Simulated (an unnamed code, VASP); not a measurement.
# Sn2TeS: VASP beside the unnamed code

```
Sn Te S
1.0
     4.27091    0.00396    0.00164
    -2.13206    3.69366    0.00162
    -0.00031   -0.00725   15.47303
Sn Te S
4 2 2
Direct
  0.33054 0.66560 0.61989
  0.66888 0.33431 0.11984
  0.66276 0.33158 0.35198
  0.33712 0.66811 0.85211
  0.00211 0.00118 0.00841
  0.99788 0.99917 0.50831
  0.33023 0.66525 0.26973
  0.67048 0.33480 0.76974
```

Change from the starting cell: cell x1, atoms moved at random (sigma 0.05 Å) and cell strained at random (1.5 %), then relaxed without symmetry.

Alike in both runs: functional PBE; k mesh 6 × 6 × 2; occupations gaussian, width 0.2 eV; no spin polarisation.

The unnamed code relaxed the structure, and its values are those at the end. VASP's run is a single point on that final structure, the one shown.

```csv
,VASP,unnamed code
version,VASP 6.6.1,unnamed code
potentials or method,"VASP PAW PBE potentials, release 64 (Sn_d, Te, S), cutoff 500 eV","scalar-relativistic, plane waves, PAW"
valence electrons in the cell,80,100
```

VASP gave:

* gap on the k mesh at the Fermi level (eV): 0.31
* least direct gap on the mesh (eV): 0.84
* pressure (GPa): 0.0
* rms of the force components (eV/Å): 0.012

Question: What did the unnamed code give for the same quantities?

Answer: gap on the k mesh at the Fermi level (eV): 0.30; least direct gap on the mesh (eV): 0.85; pressure (GPa): 0.0; rms of the force components (eV/Å): 0.006.

VASP's potentials hold 80 valence electrons a cell and the unnamed code's 100, so a difference there can come from the potentials and not from the codes.

Spin-orbit coupling is off throughout.

Run times:

|  | VASP | unnamed code |
| --- | --- | --- |
| wall time | not given | 77 s |
| run on | 1 core | 4 threads |
| processor | Intel Xeon Platinum 8259CL (Skylake/Cascade Lake) | Intel Xeon 6975P-C (Granite Rapids) |
| launch command | `mpirun -np 1 vasp_std > vasp.out` | `dft run input.yaml --threads 4 --pin off --max-ram 8192MiB --backend cpu --events-out ev --progress --plain --runs-dir out` |

Each run was timed once on a host shared with other jobs, which can slow it. The unnamed code's time covers its whole relaxation, of 11 steps. The unnamed code was a development build.
